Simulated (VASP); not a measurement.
# LaPPt3 (P4/nmm) in VASP: further runs, part 2 of 2

VASP 6.6.1. Earlier steps stand in the parts before.

## 4. Relaxation of cell and atoms, PBE

This run uses another cell than the first one, of 18.16 Å³/atom.

INCAR reads:

```
SYSTEM = LaPPt3
PREC = Accurate ; ENCUT = 600
EDIFF = 1E-6 ; ISMEAR = 0
SIGMA = 0.1 ; LREAL = .FALSE.
LASPH = .TRUE. ; NELM = 100
ALGO = Normal ; ISIF = 3
LWAVE = .FALSE. ; LCHARG = .FALSE.
GGA = PE ; IBRION = 2
NSW = 100 ; EDIFFG = -0.05
```

KPOINTS reads:

```
Automatic mesh
0
G
  4 4 4
  0 0 0
```

POSCAR reads:

```
LaPPt3
1.0
    5.7597000000      0.0000000000      0.0000000000
    0.0000000000      5.7597000000      0.0000000000
    0.0000000000      0.0000000000      5.4736000000
La P Pt
2 2 6
Direct
    0.0000000000      0.0000000000      0.0000000000
    0.5000000000      0.5000000000      0.0000000000
    0.0000000000      0.5000000000      0.7211000000
    0.5000000000      0.0000000000      0.2789000000
    0.0000000000      0.5000000000      0.1451000000
    0.5000000000      0.0000000000      0.8549000000
    0.2500000000      0.2500000000      0.5000000000
    0.2500000000      0.7500000000      0.5000000000
    0.7500000000      0.7500000000      0.5000000000
    0.7500000000      0.2500000000      0.5000000000
```

Potentials or basis: VASP PAW PBE potentials, release 64 (La, P, Pt).

On the command line:

```sh
cat potpaw_PBE.64/La/POTCAR potpaw_PBE.64/P/POTCAR potpaw_PBE.64/Pt/POTCAR > POTCAR
mpirun -np 1 vasp_std > vasp.out
```

OUTCAR:

```text
SYSTEM = LaPPt3
   PREC = Accurate
   ENCUT = 600
   EDIFF = 1E-6
   ISMEAR = 0
   LREAL = .FALSE.
   LASPH = .TRUE.
   NELM = 100
   ISIF = 3
   GGA = PE
   IBRION = 2
   NSW = 100
   EDIFFG = -0.05

 ion  position               nearest neighbor table
   1  0.000  0.000  0.000-   5 2.99   6 2.99   5 2.99   6 2.99   3 3.26   3 3.26   4 3.26   4 3.26
                             7 3.41   8 3.41   9 3.41  10 3.41   7 3.41   8 3.41   9 3.41  10 3.41
   2  0.500  0.500  0.000-   5 2.99   6 2.99   6 2.99   5 2.99   4 3.26   3 3.26   3 3.26   4 3.26
                             7 3.41   8 3.41   9 3.41  10 3.41   7 3.41   8 3.41   9 3.41  10 3.41
   3  0.000  0.500  0.721-   5 2.32   7 2.37   8 2.37   9 2.37  10 2.37   5 3.15   1 3.26   2 3.26
                             1 3.26   2 3.26
   4  0.500  0.000  0.279-   6 2.32   7 2.37   8 2.37   9 2.37  10 2.37   6 3.15   2 3.26   1 3.26
                             2 3.26   1 3.26
   5  0.000  0.500  0.145-   3 2.32   7 2.81   8 2.81   9 2.81  10 2.81   2 2.99   1 2.99   1 2.99
                             2 2.99   3 3.15
   6  0.500  0.000  0.855-   4 2.32   7 2.81   8 2.81   9 2.81  10 2.81   2 2.99   1 2.99   2 2.99
                             1 2.99   4 3.15
   7  0.250  0.250  0.500-   3 2.37   4 2.37   5 2.81   6 2.81   8 2.88  10 2.88   8 2.88  10 2.88
                             1 3.41   2 3.41   1 3.41   2 3.41
   8  0.250  0.750  0.500-   3 2.37   4 2.37   5 2.81   6 2.81   7 2.88   9 2.88   7 2.88   9 2.88
                             1 3.41   2 3.41   1 3.41   2 3.41
   9  0.750  0.750  0.500-   3 2.37   4 2.37   5 2.81   6 2.81   8 2.88  10 2.88  10 2.88   8 2.88
                             1 3.41   2 3.41   1 3.41   2 3.41
  10  0.750  0.250  0.500-   3 2.37   4 2.37   5 2.81   6 2.81   7 2.88   9 2.88   9 2.88   7 2.88
                             1 3.41   2 3.41   1 3.41   2 3.41

  LATTYP: Found a simple tetragonal cell.
 ALAT       =     5.7597000000
 C/A-ratio  =     0.9503272740

  Lattice vectors:

 A1 = (   5.7597000000,   0.0000000000,   0.0000000000)
 A2 = (   0.0000000000,   5.7597000000,   0.0000000000)
 A3 = (   0.0000000000,   0.0000000000,   5.4736000000)

Analysis of symmetry for initial positions (statically):
=====================================================================
 Subroutine PRICEL returns:
 Original cell was already a primitive cell.

 Routine SETGRP: Setting up the symmetry group for a
 simple tetragonal supercell.

 Subroutine GETGRP returns: Found 16 space group operations
 (whereof  8 operations were pure point group operations)
 out of a pool of 16 trial point group operations.

The static configuration has the point symmetry D_2d.
 The point group associated with its full space group is D_4h.

Analysis of symmetry for dynamics (positions and initial velocities):
=====================================================================
 Subroutine PRICEL returns:
 Original cell was already a primitive cell.

 Routine SETGRP: Setting up the symmetry group for a
 simple tetragonal supercell.

 Subroutine GETGRP returns: Found 16 space group operations
 (whereof  8 operations were pure point group operations)
 out of a pool of 16 trial point group operations.

The dynamic configuration has the point symmetry D_2d.
 The point group associated with its full space group is D_4h.

 Subroutine INISYM returns: Found 16 space group operations
 (whereof  8 operations are pure point group operations),
 and found     1 'primitive' translations

----------------------------------------------------------------------------------------

                                     Primitive cell

  volume of cell :     181.5820

  direct lattice vectors                    reciprocal lattice vectors
     5.759700000  0.000000000  0.000000000     0.173620154  0.000000000  0.000000000
     0.000000000  5.759700000  0.000000000     0.000000000  0.173620154  0.000000000
[... 82 lines left out ...]
   NGX,Y,Z   is equivalent  to a cutoff of  13.85, 13.85, 14.58 a.u.
   NGXF,Y,Z  is equivalent  to a cutoff of  27.71, 27.71, 29.16 a.u.
 SYSTEM =  LaPPt3
   PREC   = accura    normal or accurate (medium, high low for compatibility)
   ISTART =      0    job   : 0-new  1-cont  2-samecut
   ICHARG =      2    charge: 1-file 2-atom 10-const
   ISPIN  =      1    spin polarized calculation?
   LNONCOLLINEAR =      F non collinear calculations
   LSORBIT =      F    spin-orbit coupling
   LASPH  =      T    aspherical Exc in radial PAW
   ENCUT  =  600.0 eV  44.10 Ry    6.64 a.u.  11.50 11.50 10.93*2*pi/ulx,y,z
   NELM   =    100;   NELMIN=  2; NELMDL= -5     # of ELM steps
   EDIFF  = 0.1E-05   stopping-criterion for ELM
   LREAL  =      F    real-space projection
   EDIFFG = -.5E-01   stopping-criterion for IOM
   NSW    =    100    number of steps for IOM
   IBRION =      2    ionic relax: 0-MD 1-quasi-New 2-CG
   NFREE  =      1    steps in history (QN), initial steepest desc. (CG)
   ISIF   =      3    stress and relaxation
   ISYM   =      2    0-nonsym 1-usesym 2-fastsym
   POTIM  = 0.5000    time-step for ionic-motion
   TEBEG  =    0.0;   TEEND  =   0.0 temperature during run
   PSTRESS=    0.0 pullay stress
   NELECT =      92.0000    total number of electrons
   NUPDOWN=      -1.0000    fix difference up-down
   EMIN   =  10.00;   EMAX   =-10.00  energy-range for DOS
   EFERMI =   0.00;   METHOD = LEGACY
   ISMEAR =     0;   SIGMA  =   0.10  broadening in eV -4-tet -1-fermi 0-gaus
   EFERMI_NEDOS =   21; number of points for ismear=-14 and -15
   IALGO  =     38    algorithm
   IMIX   =      4    mixing-type and parameters
     AMIX     =   0.40;   BMIX     =  1.00
     AMIX_MAG =   1.60;   BMIX_MAG =  1.00
  volume/ion in A,a.u.               =      18.16       122.54
  Fermi-wavevector in a.u.,A,eV,Ry     =   1.305108  2.466297 23.174904  1.703307
  Thomas-Fermi vector in A             =   2.435999
   LORBIT       =      0    0 simple, 1 ext, 2 COOP (PROOUT), +10 PAW based schemes
   GGA     = PE    functional components
   LHFCALC =     F    Hartree Fock is set to
   AEXX    =    0.0000 exact exchange contribution
   IVDW    =     0    specifies the selected vdW correction
   LEPSILON=     F    determine dielectric tensor
   LRPA    =     F    only Hartree local field effects (RPA)
 conjugate gradient relaxation of ions
 non-spin polarized calculation
 Gauss-broadening in eV      SIGMA  =   0.10
  energy-cutoff  :      600.00
  volume of cell :      181.58
 maximum number of plane-waves:      6118
 NGX is ok and might be reduce to    48
   NGX = 23   NGY = 23   NGZ = 21

--------------------------------------- Ionic step        1  -------------------------------------------

 number of electron      92.0000010 magnetization

 Free energy of the ion-electron system (eV)
  ---------------------------------------------------
  ext. energy  EPLUGINS =         0.00000000
  ---------------------------------------------------
  free energy    TOTEN  =       -67.50571879 eV

  energy without entropy =      -67.49073572  energy(sigma->0) =      -67.49822726

------------------------ aborting loop because EDIFF is reached ----------------------------------------

  FORCE on cell =-STRESS in cart. coord.  units (eV):
  Direction    XX          YY          ZZ          XY          YZ          ZX
  --------------------------------------------------------------------------------------
  -------------------------------------------------------------------------------------
  Total        6.4291147      6.4291147      5.9848045      0.0000000      0.0000000     -0.0000000
  in kB       56.7268895     56.7268895     52.8065467      0.0000000      0.0000000     -0.0000000
  external PRESSURE =      55.4201086 kB  Pullay stress =       0.0000000 kB
[... 31 lines left out ...]
--------------------------------------- Ionic step        2  -------------------------------------------

 number of electron      92.0000002 magnetization

 E-fermi :   9.3193     XC(G=0): -11.5318

 val. band max:        9.2560312189   @ k =   0.5000   0.0000   0.5000
 cond. band min:       9.3332206350   @ k =   0.5000   0.0000   0.0000
 fundamental gap:      0.0771894160
 Fermi energy:         9.3192908574

 k-point     1 :       0.0000    0.0000    0.0000
  band No.  band energies     occupation
      1     -23.3987      2.00000
      2     -23.3619      2.00000
      3      -7.3449      2.00000
      4      -7.3449      2.00000
      5      -7.1705      2.00000
      6      -7.0896      2.00000
[... 1296 lines left out ...]
--------------------------------------- Ionic step        8  -------------------------------------------

 number of electron      91.9999998 magnetization

 Free energy of the ion-electron system (eV)
  ---------------------------------------------------
  ext. energy  EPLUGINS =         0.00000000
  ---------------------------------------------------
  free energy    TOTEN  =       -67.64730774 eV

  energy without entropy =      -67.63391918  energy(sigma->0) =      -67.64061346

 E-fermi :  10.1387     XC(G=0): -11.8411

 val. band max:       10.0709604449   @ k =   0.5000   0.0000   0.5000
 cond. band min:      10.1808523483   @ k =   0.0000   0.0000   0.5000
 fundamental gap:      0.1098919034
 Fermi energy:        10.1387264041

 k-point     1 :       0.0000    0.0000    0.0000
  band No.  band energies     occupation
      1     -22.3797      2.00000
      2     -22.3293      2.00000
      3      -6.4388      2.00000
      4      -6.4388      2.00000
      5      -6.2309      2.00000
      6      -6.1232      2.00000
[... 1070 lines left out ...]
  FREE ENERGIE OF THE ION-ELECTRON SYSTEM (eV)
  ---------------------------------------------------
  free  energy   TOTEN  =       -67.6473077442 eV

  energy  without entropy=      -67.6339191819  energy(sigma->0) =      -67.64061346

 reached required accuracy - stopping structural energy minimisation
```

It took 46 min on 1 thread of Intel Xeon 8259CL, shared host; peak memory 0.49 GiB.

Results:

```
Free energy                           : -67.6473 eV
Relaxed volume                        : 18.72 Å³/atom
Relaxed cell                          : a = 5.811 Å, b = 5.811 Å, c = 5.545 Å, α = 90.00°, β = 90.00°, γ = 90.00°
Space group after relaxing (to 0.1 Å) : P4/nmm (No. 129)
Energy gained by relaxing             : 14.2 meV/atom
Ionic steps                           : 8
Pressure after relaxing               : -0.2 GPa
Largest force after relaxing          : 0.040 eV/Å
Band gap on the k mesh                : zero (bands 46 and 47 overlap by 0.78 eV)
```

Forces on the atoms (eV/Å):
```
La   0.000  0.000  0.000
La   0.000  0.000  0.000
P    0.000  0.000 -0.002
P    0.000  0.000  0.002
Pt   0.000  0.000  0.040
Pt   0.000  0.000 -0.040
Pt   0.000  0.000  0.000
Pt   0.000  0.000  0.000
Pt   0.000  0.000  0.000
Pt   0.000  0.000  0.000
```

Step by step:
| step | energy change (eV) | largest force (eV/Å) | pressure (GPa) | volume (Å³) |
| --- | --- | --- | --- | --- |
| 1 | 0.0000 | 1.0579 | 5.54 | 181.58 |
| 2 | 0.1724 | 0.4667 | -8.06 | 198.59 |
| 3 | -0.1309 | 0.3741 | -0.56 | 188.02 |
| 4 | -0.1310 | 0.3862 | -0.45 | 187.89 |
| 5 | -0.1394 | 0.1298 | 0.11 | 187.09 |
| 6 | -0.1396 | 0.0859 | 0.04 | 187.19 |
| 7 | -0.1410 | 0.0653 | -0.05 | 187.21 |
| 8 | -0.1416 | 0.0401 | -0.16 | 187.24 |

Final structure:
```
CELL_PARAMETERS angstrom
5.81090 0.00000 0.00000
0.00000 5.81090 0.00000
0.00000 0.00000 5.54513
ATOMIC_POSITIONS crystal
La 0.00000 0.00000 0.00000
La 0.50000 0.50000 0.00000
P 0.00000 0.50000 0.72921
P 0.50000 0.00000 0.27079
Pt 0.00000 0.50000 0.14306
Pt 0.50000 0.00000 0.85694
Pt 0.25000 0.25000 0.50000
Pt 0.25000 0.75000 0.50000
Pt 0.75000 0.75000 0.50000
Pt 0.75000 0.25000 0.50000
```

Caveat: spin-orbit coupling is left out, which moves the levels of the heavy elements; the relaxation stopped at a loose force limit of 0.05 eV/Å, so its end isn't a converged minimum.

## 5. The runs side by side

| task | cell | k mesh | cutoff (eV) | gap on the mesh (eV) | pressure (GPa) | largest force (eV/Å) |
| --- | --- | --- | --- | --- | --- | --- |
| single point | a = 5.812, b = 5.812, c = 5.543 Å, 10 atoms, atomic positions A | 4 × 4 × 4 | 520 | none | -0.2 | 0.03 |
| single point | a = 5.817, b = 5.817, c = 5.539 Å, 10 atoms, atomic positions B | 6 × 6 × 6 | 520 | none | -0.3 | 0.01 |
| relaxation of cell and atoms | relaxed from a = 5.760, b = 5.760, c = 5.474 Å, 10 atoms, atomic positions C | 4 × 4 × 4 | 600 | none | -0.2 | 0.04 |

Alike in all rows: level PBE; potentials or basis VASP PAW PBE potentials, release 64 (La, P, Pt); no spin polarisation; smearing gaussian 0.1 eV.

Caveats: spin-orbit coupling is left out, which moves the levels of the heavy elements; the relaxation stopped at a loose force limit of 0.05 eV/Å, so its end isn't a converged minimum (at least some runs).

Absolute energies hang on the potentials; compare differences alone.

The gap in the log of VASP goes by the Fermi energy; the results here count the filled bands.